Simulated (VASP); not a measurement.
The system is BN.

```
CELL_PARAMETERS angstrom
0.00000 1.74583 1.74583
1.74583 0.00000 1.74583
1.74583 1.74583 0.00000
ATOMIC_POSITIONS crystal
B 0.00000 0.00000 0.00000
N 0.50000 0.50000 0.50000
```

```yaml
Program: VASP 6.6.1
Task: relaxation of cell and atoms
Functional: HSE06
Potentials_or_basis: VASP PAW PBE potentials, release 64 (B, N)
Cutoff: 600 eV
k_mesh: 8 × 8 × 8
Occupations: fermi-dirac, width 0.02 eV
Spin: no spin polarisation
```

At the start: pressure -8.2 GPa; volume 5.32 Å³/atom.

Problem. How do energy, volume and symmetry change on relaxing?

Solution. Over 3 steps the energy falls by 2.7 meV/atom and the volume is 5.22 Å³/atom (-2.0 %); space group Fm-3m (No. 225, to 0.1 Å) before and after.

Step by step:
| step | energy change (eV) | largest force (eV/Å) | pressure (GPa) | volume (Å³) |
| --- | --- | --- | --- | --- |
| 1 | 0.0000 | 0.0000 | -8.17 | 10.64 |
| 2 | 0.0001 | 0.0000 | 8.74 | 10.23 |
| 3 | -0.0054 | 0.0000 | -0.02 | 10.43 |

Final structure:
```xyz
2
Lattice="0.0000 1.7344 1.7344 1.7344 0.0000 1.7344 1.7344 1.7344 0.0000" Properties=species:S:1:pos:R:3 pbc="T T T"
B     0.0000    0.0000    0.0000
N     1.7344    1.7344    1.7344
```

Caveat: the structure was generated, so it needn't be the stable form of BN; the PAW data sets were made with another functional, which shifts forces and pressure a little.

The HSE06 cell relaxation behind this (2 atoms in its input) needed 26 min of wall time on one MPI rank of AMD EPYC 9R45 (Zen 5). Launch command: `mpirun -np 1 vasp_std > vasp.out`. The host was shared with other jobs.
